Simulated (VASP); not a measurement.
Ba2H, 3 atoms in the cell. The structure is tetragonal, space group I4/mmm (No. 139). The conventional cell has a = 3.930 Å, b = 3.930 Å, c = 14.212 Å, α = 90.00°, β = 90.00°, γ = 90.00°. Within 4.4 Å of Ba (site symmetry 4mm) lie 4 H at 3.34 Å and 9 Ba at 3.70 to 4.40 Å. Within 4.4 Å of H (site symmetry 4/mmm) lie 8 Ba at 3.34 Å and 4 H at 3.93 Å. 

```yaml
Program: VASP 6.6.1
Task: single point
Functional: r2SCAN
Potentials_or_basis: VASP PAW PBE potentials, release 64 (Ba_sv, H)
Cutoff: 550 eV
k_mesh: 7 × 7 × 7
Occupations: methfessel-paxton, width 0.0911 eV
Spin: no spin polarisation
Dipole_correction: no
Further_INCAR_settings: ALGO = Normal; EDIFF = 1e-06; NBANDS = 18
```

Potentials or basis: VASP PAW PBE potentials, release 64 (Ba_sv, H).

Run with:

```bash
$ cat potpaw_PBE.64/Ba_sv/POTCAR potpaw_PBE.64/H/POTCAR > POTCAR
$ cp INCAR.step1 INCAR
$ mpirun -np 1 vasp_std > vasp.out
$ cp INCAR.step2 INCAR
$ mpirun -np 1 vasp_std > vasp.out
```

Hardware: 1 thread of Intel(R) Xeon(R) Processor (Emerald Rapids), with other jobs on the host.

Problem. Estimate the wall time of this run.

Solution. Wall time 5.9 min on 1 thread of Intel(R) Xeon(R) Processor (Emerald Rapids), on a shared host, peak memory 0.29 GiB. Counts: k points 40.
